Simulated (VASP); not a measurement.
The system is CaB2.

```
Ca B
1.0
     3.21919    0.00000    0.00000
    -1.60959    2.78790    0.00000
     0.00000    0.00000    4.07152
Ca B
1 2
Direct
  0.99723 0.01443 0.98608
  0.31692 0.65028 0.51021
  0.68586 0.33529 0.50371
```

| Quantity | Value |
| --- | --- |
| Program | VASP 6.6.1 |
| Task | relaxation of cell and atoms |
| Functional | PBE |
| Potentials or basis | VASP PAW PBE potentials, release 64 (Ca_sv, B) |
| Cutoff | 600 eV |
| k mesh | 12 × 12 × 8 |
| Occupations | gaussian, width 0.15 eV |
| Spin | no spin polarisation |

At the start: pressure 1.3 GPa; volume 12.18 Å³/atom.

Problem. Where does the relaxation end?

Solution. Over 9 steps the energy falls by 19.0 meV/atom and the volume is 12.22 Å³/atom (+0.4 %); space group Cm (No. 8, to 0.1 Å) before, P6/mmm (No. 191, to 0.1 Å).

The path:
```csv
step,energy change (eV),largest force (eV/Å),pressure (GPa),volume (Å³)
1,0.0000,0.7140,1.30,36.54
2,-0.0408,0.3430,-1.10,37.06
3,-0.0466,0.1674,-2.26,37.38
4,-0.0552,0.0970,0.55,36.48
5,-0.0553,0.0946,0.28,36.56
6,-0.0564,0.0582,0.14,36.60
7,-0.0567,0.0445,0.05,36.62
8,-0.0569,0.0165,-0.06,36.65
9,-0.0569,0.0090,-0.11,36.67
```

Final structure:
```cif
data_structure
_symmetry_space_group_name_H-M 'P 1'
_symmetry_Int_Tables_number 1
_cell_length_a 3.2222
_cell_length_b 3.2232
_cell_length_c 4.0772
_cell_angle_alpha 89.986
_cell_angle_beta 90.010
_cell_angle_gamma 120.001
_cell_volume 36.67
loop_
_atom_site_label
_atom_site_type_symbol
_atom_site_fract_x
_atom_site_fract_y
_atom_site_fract_z
_atom_site_occupancy
Ca1 Ca 0.99994 0.00009 0.99994 1
B1 B 0.33220 0.66581 0.49999 1
B2 B 0.66786 0.33410 0.50007 1
```

The PBE cell relaxation behind this (3 atoms in its input) took 52 min on one MPI rank of virtual AMD Turin. Launch command: `mpirun -np 1 vasp_std > vasp.out`. The host was shared with other jobs, which can slow a run.
